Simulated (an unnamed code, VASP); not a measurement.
**Two plane-wave programs on TePb**

File INCAR:

```
ALGO = Normal ; EDIFF = 1E-6
ENCUT = 500 ; GGA = PS
GGA_COMPAT = F ; ISIF = 2
ISMEAR = 0 ; LASPH = T
LCHARG = F ; LREAL = F
LWAVE = F ; NBANDS = 17
NELM = 120 ; PREC = Accurate
SIGMA = 0.05
```

The input KPOINTS:

```
k-points
0
Gamma
  8 8 8
```

File POSCAR:

```
TePb
1.0
    0.0000000000      3.6503190187      3.6503190187
    3.6503190187      0.0000000000      3.6503190187
    3.6503190187      3.6503190187      0.0000000000
Pb Te
1 1
Direct
    0.0000000000      0.0000000000      0.0000000000
    0.2500000000      0.2500000000      0.2500000000
```

Input for the unnamed code:

```yaml
crystal:
  lattice:
    - [0.0, 3.6503190187, 3.6503190187]
    - [3.6503190187, 0.0, 3.6503190187]
    - [3.6503190187, 3.6503190187, 0.0]
  atoms:
    - { symbol: Pb, position: [0.0, 0.0, 0.0] }
    - { symbol: Te, position: [0.25, 0.25, 0.25] }
basis:
  ecutwfc: 420
  ecutrho_ratio: 4
kpoints:
  mp_grid: { grid: [8, 8, 8] }
hamiltonian:
  xc: pbesol
scf:
  occupations: { method: gaussian, width: 0.05 }
output:
  forces: true
  stress: true
  eigenvalues: true
```

Alike in both runs: task single point; functional PBEsol; k mesh 8 × 8 × 8; occupations gaussian, width 0.05 eV; no spin polarisation.

```csv
,VASP,unnamed code
version,VASP 6.6.1,unnamed code
potentials or method,"VASP PAW PBE potentials, release 64 (Pb_d, Te)","scalar-relativistic, plane waves, PAW"
plane-wave cutoff (eV),500,420
valence electrons in the cell,20,30
```

```csv
,VASP,unnamed code,unnamed code less VASP
gap on the k mesh at the Fermi level (eV),0.54,0.54,+0.002
least direct gap on the mesh (eV),1.14,1.14,0.000
pressure (GPa),-1.0,-1.0,+0.02
```

VASP's potentials were made for PBE, not for PBEsol. With one functional, cell and mesh, what is left measures potentials, basis and numerics. VASP's potentials hold 20 valence electrons a cell and the unnamed code's 30, so a difference there can come from the potentials and not from the codes.

Neither program's run includes spin-orbit coupling.
